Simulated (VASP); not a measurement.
# WS2 (r.bp) in VASP: single point with PBEsol

Aim: the single point of WS2 (r.bp) with PBEsol.

Program: VASP 6.6.1. These are calculated values, not measurements. Logs are shortened: lines on timing, memory, paths and dates and some standing lists are left out, and cuts for length are marked.

## Step 1: The cell of the first run

The cell holds a slab with vacuum, 3 atoms: a = 3.171 Å, b = 3.171 Å, c = 24.460 Å, α = 90.00°, β = 90.00°, γ = 120.00°.

## Step 2: Single point, PBEsol

The input, INCAR:

```
PREC = Accurate ; ENCUT = 400
EDIFF = 1E-6 ; ISMEAR = 0
SIGMA = 0.04 ; LREAL = F
LASPH = T ; NELM = 120
ALGO = Normal ; ISIF = 2
LWAVE = F ; LCHARG = T
LDIPOL = T ; IDIPOL = 3
DIPOL = 0.5 0.5 0.628 ; GGA = PS
LELF = T ; LVHAR = T
LVACPOTAV = T ; NBANDS = 20
GGA_COMPAT = F ; NELMDL = -8
```

The input, KPOINTS:

```
regular mesh
0
Gamma
  12 12 1
```

The input, POSCAR:

```
WS2
1.0
    3.1712163659      0.0000000000      0.0000000000
   -1.5856081829      2.7463539337      0.0000000000
    0.0000000000      0.0000000000     24.4600000000
S W
2 1
Direct
    0.3333333333      0.6666666667      0.5638497471
    0.3333333333      0.6666666667      0.6916294740
    0.6666666667      0.3333333333      0.6277531918
```

Potentials or basis: VASP PAW PBE potentials, release 64 (S, W_sv).

Started as:

```bash
$ cat potpaw_PBE.64/S/POTCAR potpaw_PBE.64/W_sv/POTCAR > POTCAR
$ mpirun -np 1 vasp_std > vasp.out
```

OUTCAR:

```text
PREC = Accurate
   ENCUT = 400
   EDIFF = 1E-6
   ISMEAR = 0
   LREAL = F
   LASPH = T
   NELM = 120
   ISIF = 2
   GGA = PS
   NELMDL = -8

 ion  position               nearest neighbor table
   1  0.333  0.667  0.564-   3 2.41   3 2.41   3 2.41
   2  0.333  0.667  0.692-   3 2.41   3 2.41   3 2.41
   3  0.667  0.333  0.628-   2 2.41   2 2.41   2 2.41   1 2.41   1 2.41   1 2.41

  LATTYP: Found a hexagonal cell.
 ALAT       =     3.1712163659
 C/A-ratio  =     7.7131287108

  Lattice vectors:

 A1 = (   3.1712163659,   0.0000000000,   0.0000000000)
 A2 = (  -1.5856081829,   2.7463539337,   0.0000000000)
 A3 = (   0.0000000000,   0.0000000000,  24.4600000000)

Analysis of symmetry for initial positions (statically):
=====================================================================
 Subroutine PRICEL returns:
 Original cell was already a primitive cell.

 Routine SETGRP: Setting up the symmetry group for a
 hexagonal supercell.

 Subroutine GETGRP returns: Found  6 space group operations
 (whereof  6 operations were pure point group operations)
 out of a pool of 24 trial point group operations.

The static configuration has the point symmetry C_3v.

Analysis of symmetry for dynamics (positions and initial velocities):
=====================================================================
 Subroutine PRICEL returns:
 Original cell was already a primitive cell.

 Routine SETGRP: Setting up the symmetry group for a
 hexagonal supercell.

 Subroutine GETGRP returns: Found  6 space group operations
 (whereof  6 operations were pure point group operations)
 out of a pool of 24 trial point group operations.

The dynamic configuration has the point symmetry C_3v.

 Subroutine INISYM returns: Found  6 space group operations
 (whereof  6 operations are pure point group operations),
 and found     1 'primitive' translations

----------------------------------------------------------------------------------------

                                     Primitive cell

  volume of cell :     213.0291

  direct lattice vectors                    reciprocal lattice vectors
     3.171216366  0.000000000  0.000000000     0.315336415  0.182059564  0.000000000
    -1.585608183  2.746353934  0.000000000     0.000000000  0.364119128  0.000000000
     0.000000000  0.000000000 24.460000000     0.000000000  0.000000000  0.040883074

[... 80 lines left out ...]
   LREAL  =      F    real-space projection
   EDIFFG = 0.1E-04   stopping-criterion for IOM
   NSW    =      0    number of steps for IOM
   IBRION =     -1    ionic relax: 0-MD 1-quasi-New 2-CG
   NFREE  =      0    steps in history (QN), initial steepest desc. (CG)
   ISIF   =      2    stress and relaxation
   ISYM   =      2    0-nonsym 1-usesym 2-fastsym
   POTIM  = 0.5000    time-step for ionic-motion
   TEBEG  =    0.0;   TEEND  =   0.0 temperature during run
   PSTRESS=    0.0 pullay stress
   NELECT =      26.0000    total number of electrons
   NUPDOWN=      -1.0000    fix difference up-down
   EMIN   =  10.00;   EMAX   =-10.00  energy-range for DOS
   EFERMI =   0.00;   METHOD = LEGACY
   ISMEAR =     0;   SIGMA  =   0.04  broadening in eV -4-tet -1-fermi 0-gaus
   EFERMI_NEDOS =   21; number of points for ismear=-14 and -15
   IALGO  =     38    algorithm
   IMIX   =      4    mixing-type and parameters
     AMIX     =   0.40;   BMIX     =  1.00
     AMIX_MAG =   1.60;   BMIX_MAG =  1.00
  volume/ion in A,a.u.               =      71.01       479.20
  Fermi-wavevector in a.u.,A,eV,Ry     =   0.812057  1.534565  8.972172  0.659436
  Thomas-Fermi vector in A             =   1.921530
   LORBIT       =      0    0 simple, 1 ext, 2 COOP (PROOUT), +10 PAW based schemes
   GGA     = PS    functional components
   LHFCALC =     F    Hartree Fock is set to
   AEXX    =    0.0000 exact exchange contribution
   IVDW    =     0    specifies the selected vdW correction
   LEPSILON=     F    determine dielectric tensor
   LRPA    =     F    only Hartree local field effects (RPA)
 non-spin polarized calculation
 Gauss-broadening in eV      SIGMA  =   0.04
  energy-cutoff  :      400.00
  volume of cell :      213.03
 maximum number of plane-waves:      3893
 NGX is ok and might be reduce to    24
   NGX = 11   NGY = 11   NGZ = 79

 dipolmoment           0.000000      0.000000     -0.000080 electrons x Angstroem

 number of electron      25.9999996 magnetization

 dipolmoment           0.000000      0.000000      0.000022 electrons x Angstroem

 Free energy of the ion-electron system (eV)
  ---------------------------------------------------
  ext. energy  EPLUGINS =         0.00000000
  ---------------------------------------------------
  free energy    TOTEN  =       -25.24151456 eV

  energy without entropy =      -25.24151456  energy(sigma->0) =      -25.24151456

 E-fermi :  -2.1860     XC(G=0):  -3.1861

 val. band max:       -2.6165586132   @ k =   0.3333   0.3333   0.0000
 cond. band min:      -0.7784784909   @ k =   0.3333   0.3333   0.0000
 fundamental gap:      1.8380801223
 Fermi energy:        -2.1859728794

 k-point     1 :       0.0000    0.0000    0.0000
  band No.  band energies     occupation
      1     -76.5561      2.00000
      2     -40.8110      2.00000
      3     -40.6449      2.00000
      4     -40.6449      2.00000
      5     -17.4106      2.00000
      6     -15.7273      2.00000
[... 426 lines left out ...]
     19       4.5005      0.00000
     20       6.7446      0.00000

------------------------ aborting loop because EDIFF is reached ----------------------------------------

  FORCE on cell =-STRESS in cart. coord.  units (eV):
  Direction    XX          YY          ZZ          XY          YZ          ZX
  --------------------------------------------------------------------------------------
  -------------------------------------------------------------------------------------
  Total       -0.8733613     -0.8733613     -0.2806000     -0.0000000      0.0000000      0.0000000
  in kB       -6.5684926     -6.5684926     -2.1103741     -0.0000000      0.0000000      0.0000000
  external PRESSURE =      -5.0824531 kB  Pullay stress =       0.0000000 kB

 VOLUME and BASIS-vectors are now :
 -----------------------------------------------------------------------------
  energy-cutoff  :      400.00
  volume of cell :      213.03
      direct lattice vectors                 reciprocal lattice vectors
     3.171216366  0.000000000  0.000000000     0.315336415  0.182059564  0.000000000
    -1.585608183  2.746353934  0.000000000     0.000000000  0.364119128  0.000000000
     0.000000000  0.000000000 24.460000000     0.000000000  0.000000000  0.040883074

 POSITION                                       TOTAL-FORCE (eV/Angst)
 -----------------------------------------------------------------------------------
     -0.00000      1.83090     13.79176        -0.000000     -0.000000      0.087211
     -0.00000      1.83090     16.91726        -0.000000      0.000000     -0.076458
      1.58561      0.91545     15.35484         0.000000     -0.000000     -0.010753
 -----------------------------------------------------------------------------------
    total drift:                                0.000000     -0.000000     -0.000212

  FREE ENERGIE OF THE ION-ELECTRON SYSTEM (eV)
  ---------------------------------------------------
  free  energy   TOTEN  =       -25.2415145559 eV

  energy  without entropy=      -25.2415145559  energy(sigma->0) =      -25.24151456

 vacuum level on the upper side and lower side of the slab         3.118         3.118
```

OSZICAR:

```text
N       E                     dE             d eps       ncg     rms          rms(c)
DAV:   1     0.159269453473E+03    0.15927E+03   -0.12054E+04   912   0.833E+02
DAV:   2    -0.128660256568E+02   -0.17214E+03   -0.16768E+03  1096   0.218E+02
DAV:   3    -0.263457470010E+02   -0.13480E+02   -0.13418E+02  1048   0.616E+01
[... 17 lines left out ...]
DAV:  21    -0.252414935577E+02   -0.25761E-04   -0.14649E-06   836   0.513E-03    0.760E-03
DAV:  22    -0.252415033531E+02   -0.97953E-05   -0.22154E-07   732   0.212E-03    0.326E-03
DAV:  23    -0.252415123255E+02   -0.89724E-05   -0.36300E-07   724   0.202E-03    0.284E-03
DAV:  24    -0.252415141415E+02   -0.18160E-05   -0.58236E-08   668   0.109E-03    0.253E-03
DAV:  25    -0.252415145559E+02   -0.41442E-06   -0.11864E-08   540   0.541E-04
   1 F= -.25241515E+02 E0= -.25241515E+02  d E =-.148311E-53
```

stdout:

```text
POSCAR found type information on POSCAR S W
 POSCAR found :  2 types and       3 ions
 scaLAPACK will be used
 -----------------------------------------------------------------------------
|                                                                             |
[... 23 lines left out ...]
|     field-free region was found. Please increase the size of  your cell     |
|     in the dimension of the dipole correction to obtain accurate            |
|     workfunction values.                                                    |
|                                                                             |
 -----------------------------------------------------------------------------
```

Run time: 3.2 min. Hardware: 1 thread of AMD EPYC 7R43 (Zen 3), shared host; peak memory 0.25 GiB.

What came out:

```
Free energy            : -25.2415 eV
Largest force          : 0.087 eV/Å
Band gap on the k mesh : 1.84 eV, direct
```

Forces on the atoms (eV/Å):
```
S    0.000  0.000  0.087
S    0.000  0.000 -0.076
W    0.000  0.000 -0.011
```

Levels at points of the mesh, in eV from the valence-band top:
| k point | band 11 | band 12 | band 13 | band 14 | band 15 | band 16 |
| --- | --- | --- | --- | --- | --- | --- |
| (0.00, 0.00, 0.00) | -1.61 | -1.61 | -0.05 | 2.93 | 2.93 | 3.12 |
| (0.50, 0.00, 0.00) | -2.12 | -1.24 | -0.94 | 2.90 | 3.35 | 4.07 |

Caveat: the PAW data sets were made with another functional, which shifts forces and pressure a little; spin-orbit coupling is left out, which moves the levels of the heavy elements.
